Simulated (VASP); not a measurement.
# Ga2AsP (P-4m2) in VASP: a series of runs

Runs on Ga2AsP. Level: PBE. Tasks: relaxation of shape and atoms at fixed volume.

Program: VASP 6.6.1. These are calculated values, not measurements. Logs are shortened: lines on timing, memory, paths and dates and some standing lists are left out, and cuts for length are marked.

### 1 The cell of the first run

It takes space group P-4m2 (No. 115, tetragonal). Conventional cell: a = 4.054 Å, b = 4.054 Å, c = 5.736 Å, α = 90.00°, β = 90.00°, γ = 90.00°. Ga (site symmetry 2mm) has 2 P at 2.45 Å and 2 As at 2.51 Å within 3.2 Å. P (site symmetry -4m2) has 4 Ga at 2.45 Å within 3.2 Å. Within 3.3 Å of As (site symmetry -4m2) lie 4 Ga at 2.51 Å.

### 2 Relaxation of shape and atoms at fixed volume, PBE (23.57 Å³/atom)

INCAR

```
SYSTEM = Ga2AsP
  ALGO = Normal
  EDIFF = 1E-7
  EDIFFG = -0.01
  ENCUT = 500
  GGA = PE
  GGA_COMPAT = .False.
  IBRION = 2
  ISIF = 4
  ISMEAR = 0
  LASPH = .True.
  LCHARG = .False.
  LREAL = .False.
  LWAVE = .False.
  NELM = 120
  NELMIN = 4
  NSW = 50
  PREC = Accurate
  SIGMA = 0.02
```

KPOINTS

```
k-points
0
Gamma
  8 8 6
  0 0 0
```

POSCAR

```
Ga2AsP
1.0
    4.0539669100      0.0000000000      0.0000000000
    0.0000000000      4.0539669100      0.0000000000
    0.0000000000      0.0000000000      5.7358022271
Ga P As
2 1 1
Direct
    0.5000000000      0.0000000000      0.7409493064
    0.0000000000      0.5000000000      0.2590506936
    0.0000000000      0.0000000000      0.5000000000
    0.5000000000      0.5000000000      0.0000000000
```

Potentials or basis: VASP PAW PBE potentials, release 64 (Ga_d, P, As).

Run with:

```console
cat potpaw_PBE.64/Ga_d/POTCAR potpaw_PBE.64/P/POTCAR potpaw_PBE.64/As/POTCAR > POTCAR
mpirun -np 1 vasp_std > vasp.out
```

OUTCAR:

```text
SYSTEM = Ga2AsP
   EDIFF = 1E-7
   EDIFFG = -0.01
   ENCUT = 500
   GGA = PE
   IBRION = 2
   ISIF = 4
   ISMEAR = 0
   LASPH = .True.
   LREAL = .False.
   NELM = 120
   NELMIN = 4
   NSW = 50
   PREC = Accurate

 ion  position               nearest neighbor table
   1  0.500  0.000  0.741-   3 2.45   3 2.45   4 2.51   4 2.51
   2  0.000  0.500  0.259-   3 2.45   3 2.45   4 2.51   4 2.51
   3  0.000  0.000  0.500-   1 2.45   2 2.45   2 2.45   1 2.45
   4  0.500  0.500  0.000-   1 2.51   2 2.51   1 2.51   2 2.51

  LATTYP: Found a simple tetragonal cell.
 ALAT       =     4.0539669100
 C/A-ratio  =     1.4148616292

  Lattice vectors:

 A1 = (   4.0539669100,   0.0000000000,   0.0000000000)
 A2 = (   0.0000000000,   4.0539669100,   0.0000000000)
 A3 = (   0.0000000000,   0.0000000000,   5.7358022271)

Analysis of symmetry for initial positions (statically):
=====================================================================
 Subroutine PRICEL returns:
 Original cell was already a primitive cell.

 Routine SETGRP: Setting up the symmetry group for a
 simple tetragonal supercell.

 Subroutine GETGRP returns: Found  8 space group operations
 (whereof  8 operations were pure point group operations)
 out of a pool of 16 trial point group operations.

The static configuration has the point symmetry D_2d.

Analysis of symmetry for dynamics (positions and initial velocities):
=====================================================================
 Subroutine PRICEL returns:
 Original cell was already a primitive cell.

 Routine SETGRP: Setting up the symmetry group for a
 simple tetragonal supercell.

 Subroutine GETGRP returns: Found  8 space group operations
 (whereof  8 operations were pure point group operations)
 out of a pool of 16 trial point group operations.

The dynamic configuration has the point symmetry D_2d.

 Subroutine INISYM returns: Found  8 space group operations
 (whereof  8 operations are pure point group operations),
 and found     1 'primitive' translations

----------------------------------------------------------------------------------------

                                     Primitive cell

  volume of cell :      94.2659

  direct lattice vectors                    reciprocal lattice vectors
     4.053966910  0.000000000  0.000000000     0.246671969  0.000000000  0.000000000
[... 84 lines left out ...]
   ISPIN  =      1    spin polarized calculation?
   LNONCOLLINEAR =      F non collinear calculations
   LSORBIT =      F    spin-orbit coupling
   LASPH  =      T    aspherical Exc in radial PAW
   ENCUT  =  500.0 eV  36.75 Ry    6.06 a.u.   7.39  7.39 10.46*2*pi/ulx,y,z
   NELM   =    120;   NELMIN=  4; NELMDL= -5     # of ELM steps
   EDIFF  = 0.1E-06   stopping-criterion for ELM
   LREAL  =      F    real-space projection
   EDIFFG = -.1E-01   stopping-criterion for IOM
   NSW    =     50    number of steps for IOM
   IBRION =      2    ionic relax: 0-MD 1-quasi-New 2-CG
   NFREE  =      1    steps in history (QN), initial steepest desc. (CG)
   ISIF   =      4    stress and relaxation
   ISYM   =      2    0-nonsym 1-usesym 2-fastsym
   POTIM  = 0.5000    time-step for ionic-motion
   TEBEG  =    0.0;   TEEND  =   0.0 temperature during run
   PSTRESS=    0.0 pullay stress
   NELECT =      36.0000    total number of electrons
   NUPDOWN=      -1.0000    fix difference up-down
   EMIN   =  10.00;   EMAX   =-10.00  energy-range for DOS
   EFERMI =   0.00;   METHOD = LEGACY
   ISMEAR =     0;   SIGMA  =   0.02  broadening in eV -4-tet -1-fermi 0-gaus
   EFERMI_NEDOS =   21; number of points for ismear=-14 and -15
   IALGO  =     38    algorithm
   IMIX   =      4    mixing-type and parameters
     AMIX     =   0.40;   BMIX     =  1.00
     AMIX_MAG =   1.60;   BMIX_MAG =  1.00
  volume/ion in A,a.u.               =      23.57       159.03
  Fermi-wavevector in a.u.,A,eV,Ry     =   1.187748  2.244517 19.194341  1.410744
  Thomas-Fermi vector in A             =   2.323892
   LORBIT       =      0    0 simple, 1 ext, 2 COOP (PROOUT), +10 PAW based schemes
   GGA     = PE    functional components
   LHFCALC =     F    Hartree Fock is set to
   AEXX    =    0.0000 exact exchange contribution
   IVDW    =     0    specifies the selected vdW correction
   LEPSILON=     F    determine dielectric tensor
   LRPA    =     F    only Hartree local field effects (RPA)
 conjugate gradient relaxation of ions
 non-spin polarized calculation
 Gauss-broadening in eV      SIGMA  =   0.02
  energy-cutoff  :      500.00
  volume of cell :       94.27
 maximum number of plane-waves:      2432
 NGX is ok and might be reduce to    30
   NGX = 15   NGY = 15   NGZ = 21

 number of electron      36.0000032 magnetization

 Free energy of the ion-electron system (eV)
  ---------------------------------------------------
  ext. energy  EPLUGINS =         0.00000000
  ---------------------------------------------------
  free energy    TOTEN  =       -17.30545628 eV

  energy without entropy =      -17.30545628  energy(sigma->0) =      -17.30545628

 E-fermi :   3.5013     XC(G=0):  -9.2795

 val. band max:        3.4112183954   @ k =   0.0000   0.0000   0.0000
 cond. band min:       3.7850074470   @ k =   0.0000   0.0000   0.0000
 fundamental gap:      0.3737890516
 Fermi energy:         3.5013039106

 k-point     1 :       0.0000    0.0000    0.0000
  band No.  band energies     occupation
      1     -11.2491      2.00000
      2     -11.1693      2.00000
      3     -11.1693      2.00000
      4     -11.1690      2.00000
      5     -11.1281      2.00000
      6     -11.1281      2.00000
[... 589 lines left out ...]
     21       7.5503      0.00000
     22       7.7382      0.00000

 [... further k-points ...]
[... 5 lines left out ...]
  --------------------------------------------------------------------------------------
  -------------------------------------------------------------------------------------
  Total       -2.0035186     -2.0035186     -2.0027756      0.0000000      0.0000000      0.0000000
  in kB      -34.0525313    -34.0525313    -34.0399028      0.0000000      0.0000000      0.0000000
  external PRESSURE =     -34.0483218 kB  Pullay stress =       0.0000000 kB

 VOLUME and BASIS-vectors are now :
 -----------------------------------------------------------------------------
  energy-cutoff  :      500.00
  volume of cell :       94.27
      direct lattice vectors                 reciprocal lattice vectors
     4.053966910  0.000000000  0.000000000     0.246671969  0.000000000  0.000000000
     0.000000000  4.053966910  0.000000000     0.000000000  0.246671969  0.000000000
     0.000000000  0.000000000  5.735802227     0.000000000  0.000000000  0.174343529

 POSITION                                       TOTAL-FORCE (eV/Angst)
 -----------------------------------------------------------------------------------
      2.02698      0.00000      4.24994        -0.000000      0.000000      0.005142
      0.00000      2.02698      1.48586         0.000000     -0.000000     -0.005142
      0.00000      0.00000      2.86790         0.000000     -0.000000      0.000000
      2.02698      2.02698      0.00000         0.000000     -0.000000      0.000000
 -----------------------------------------------------------------------------------
    total drift:                                0.000000      0.000000     -0.000000

  FREE ENERGIE OF THE ION-ELECTRON SYSTEM (eV)
  ---------------------------------------------------
  free  energy   TOTEN  =       -17.3054562834 eV

  energy  without entropy=      -17.3054562834  energy(sigma->0) =      -17.30545628

 reached required accuracy - stopping structural energy minimisation
```

OSZICAR:

```text
N       E                     dE             d eps       ncg     rms          rms(c)
DAV:   1     0.235503206226E+03    0.23550E+03   -0.17196E+04  2652   0.223E+03
DAV:   2     0.817678968849E+01   -0.22733E+03   -0.22242E+03  2908   0.468E+02
DAV:   3    -0.168640042884E+02   -0.25041E+02   -0.24569E+02  3132   0.126E+02
DAV:   4    -0.176737570077E+02   -0.80975E+00   -0.80759E+00  3320   0.239E+01
DAV:   5    -0.176900513401E+02   -0.16294E-01   -0.16290E-01  3222   0.300E+00    0.462E+00
DAV:   6    -0.173322412922E+02    0.35781E+00   -0.83654E-01  3750   0.120E+01    0.272E+00
DAV:   7    -0.173034127400E+02    0.28829E-01   -0.28409E-01  3110   0.280E+00    0.118E+00
DAV:   8    -0.173054349929E+02   -0.20223E-02   -0.49093E-02  3276   0.292E+00    0.130E-01
DAV:   9    -0.173050208883E+02    0.41410E-03   -0.76575E-03  3438   0.148E+00    0.767E-02
DAV:  10    -0.173053503942E+02   -0.32951E-03   -0.10621E-03  3044   0.308E-01    0.278E-02
DAV:  11    -0.173054340074E+02   -0.83613E-04   -0.16293E-04  3132   0.138E-01    0.163E-02
DAV:  12    -0.173054518254E+02   -0.17818E-04   -0.39669E-05  3534   0.389E-02    0.659E-03
DAV:  13    -0.173054560177E+02   -0.41923E-05   -0.70619E-06  2982   0.165E-02    0.194E-03
DAV:  14    -0.173054562797E+02   -0.26203E-06   -0.52736E-07  3078   0.947E-03    0.514E-04
DAV:  15    -0.173054562834E+02   -0.36252E-08   -0.10965E-07  2096   0.334E-03
   1 F= -.17305456E+02 E0= -.17305456E+02  d E =-.173055E+02
```

It took 2.3 min on 1 thread of Oxide Virtual Turin-like, shared host; peak memory 0.23 GiB.

What came out:

| Property | Result |
| --- | --- |
| Free energy | -17.3055 eV |
| Pressure after relaxing | -3.4 GPa |
| Largest force after relaxing | 0.005 eV/Å |
| Band gap on the k mesh | 0.37 eV |

Forces in eV/Å, atoms in the order of the input:
```
Ga   0.000  0.000  0.005
Ga   0.000  0.000 -0.005
P    0.000  0.000  0.000
As   0.000  0.000  0.000
```

Final structure:
```
Ga P As
1.0
     4.05397    0.00000    0.00000
     0.00000    4.05397    0.00000
     0.00000    0.00000    5.73580
Ga P As
2 1 1
Cartesian
  2.0270 0.0000 4.2499
  0.0000 2.0270 1.4859
  0.0000 0.0000 2.8679
  2.0270 2.0270 0.0000
```

Caveat: the relaxation stopped at its first step, so nothing moved; semilocal functionals underestimate gaps, and a narrow one can read as zero.

### 3 Relaxation of shape and atoms at fixed volume, PBE (24.46 Å³/atom)

This run uses another cell than the first one, of 24.46 Å³/atom.

INCAR

```
SYSTEM = Ga2AsP
  PREC = Accurate
  ENCUT = 500
  EDIFF = 1E-7
  ISMEAR = 0
  SIGMA = 0.02
  LREAL = .FALSE.
  LASPH = .TRUE.
  NELM = 120
  ALGO = Normal
  ISIF = 4
  LWAVE = .FALSE.
  LCHARG = .FALSE.
  GGA = PE
  IBRION = 2
  NSW = 50
  EDIFFG = -0.01
  GGA_COMPAT = .FALSE.
  NELMIN = 4
```

KPOINTS

```
regular mesh
0
G
  8 8 6
  0 0 0
```

POSCAR

```
Ga2AsP
1.0
    4.1042776265      0.0000000000      0.0000000000
    0.0000000000      4.1042776265      0.0000000000
    0.0000000000      0.0000000000      5.8072152893
Ga P As
2 1 1
Direct
    0.5000000000      0.0000000000      0.7412295077
    0.0000000000      0.5000000000      0.2587704923
    0.0000000000      0.0000000000      0.5000000000
    0.5000000000      0.5000000000      0.0000000000
```

Potentials or basis: VASP PAW PBE potentials, release 64 (Ga_d, P, As).

Run with:

```console
cat potpaw_PBE.64/Ga_d/POTCAR potpaw_PBE.64/P/POTCAR potpaw_PBE.64/As/POTCAR > POTCAR
mpirun -np 1 vasp_std > vasp.out
```

It took 2 min on 1 thread of Oxide Virtual Turin-like, shared host; peak memory 0.23 GiB.

It converged, with:

```
Free energy             : -17.2101 eV
Pressure after relaxing : -5.1 GPa
Band gap on the k mesh  : 0.11 eV
```

Forces on the atoms (eV/Å):
```
Ga   0.000  0.000 -0.003
Ga   0.000  0.000  0.003
P    0.000  0.000  0.000
As   0.000  0.000  0.000
```

Final structure:
```
CELL_PARAMETERS angstrom
4.10428 0.00000 0.00000
0.00000 4.10428 0.00000
0.00000 0.00000 5.80722
ATOMIC_POSITIONS crystal
Ga 0.50000 0.00000 0.74123
Ga 0.00000 0.50000 0.25877
P 0.00000 0.00000 0.50000
As 0.50000 0.50000 0.00000
```

Levels at points of the mesh, in eV from the valence-band top:
```tsv
k point	band 15	band 16	band 17	band 18	band 19	band 20	band 21	band 22
(0.00, 0.00, 0.00)	-2.30	-0.04	0.00	0.00	0.11	1.72	1.77	3.76
(0.50, 0.00, 0.00)	-2.88	-2.84	-1.29	-0.78	2.39	2.78	5.22	5.22
(0.50, 0.50, 0.00)	-2.39	-2.27	-2.27	-2.17	1.53	1.76	1.76	2.00
(0.00, 0.00, 0.50)	-1.67	-1.67	-1.18	-1.18	1.87	2.30	3.03	3.19
(0.50, 0.00, 0.50)	-1.25	-1.00	-0.96	-0.70	0.90	0.93	4.43	4.54
(0.50, 0.50, 0.50)	-3.00	-3.00	-2.85	-2.80	4.09	4.09	4.58	4.66
```

Caveat: the relaxation stopped at its first step, so nothing moved; semilocal functionals underestimate gaps, and a narrow one can read as zero.
